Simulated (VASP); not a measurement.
TiMnF3:

```
CELL_PARAMETERS angstrom
3.72178 0.00000 0.00000
0.00000 3.72178 0.00000
0.00000 0.00000 3.72178
ATOMIC_POSITIONS crystal
Ti 0.50000 0.50000 0.50000
Mn 0.00000 0.00000 0.00000
F 0.50000 0.50000 0.00000
F 0.00000 0.50000 0.50000
F 0.50000 0.00000 0.50000
```

* Program: VASP 6.6.1
* Task: relaxation of cell and atoms
* Functional: r2SCAN
* Potentials or basis: VASP PAW PBE potentials, release 64 (Ti_sv, Mn_pv, F)
* Cutoff: 600 eV
* k mesh: 5 × 5 × 5
* Occupations: fermi-dirac, width 0.1 eV
* Spin: collinear spin, ferrimagnetic start
* Starting moments: [1.0, -4.5, 0.0, 0.0, 0.0] μB

At the start: pressure 55.1 GPa; volume 10.31 Å³/atom.

Question: How do energy, volume and symmetry change on relaxing?

Answer: Over 4 steps the energy falls by 529.5 meV/atom and the volume is 14.31 Å³/atom (+38.8 %); space group Pm-3m (No. 221, to 0.1 Å) before and after; moment 4.00 μB per cell.

Step by step:
```tsv
step	energy change (eV)	largest force (eV/Å)	pressure (GPa)	volume (Å³)
1	0.0000	0.0000	55.07	51.55
2	-1.4261	0.0000	-12.22	82.77
3	-2.5872	0.0000	5.41	67.74
4	-2.6474	0.0000	-0.11	71.54
```

Final structure:
```yaml
crystal:
  lattice:
    - [4.15129, 0.00000, 0.00000]
    - [0.00000, 4.15129, 0.00000]
    - [0.00000, 0.00000, 4.15129]
  atoms:
    - { symbol: Ti, position: [0.50000, 0.50000, 0.50000] }
    - { symbol: Mn, position: [0.00000, 0.00000, 0.00000] }
    - { symbol: F, position: [0.50000, 0.50000, 0.00000] }
    - { symbol: F, position: [0.00000, 0.50000, 0.50000] }
    - { symbol: F, position: [0.50000, 0.00000, 0.50000] }
```

Caveat: the volume moved by over 15 % at a fixed basis, so the end points are rough; the PAW data sets were made with another functional, which shifts forces and pressure a little; a cell with one magnetic atom can't hold antiferromagnetic order, which such compounds often take.

Run time: the r2SCAN cell relaxation behind this (5 atoms in its input) took 12 min (wall time) on one MPI rank of Intel Xeon 6975P-C (Granite Rapids). Command: `mpirun -np 1 vasp_std > vasp.out`. The host was shared, so the time is rough.
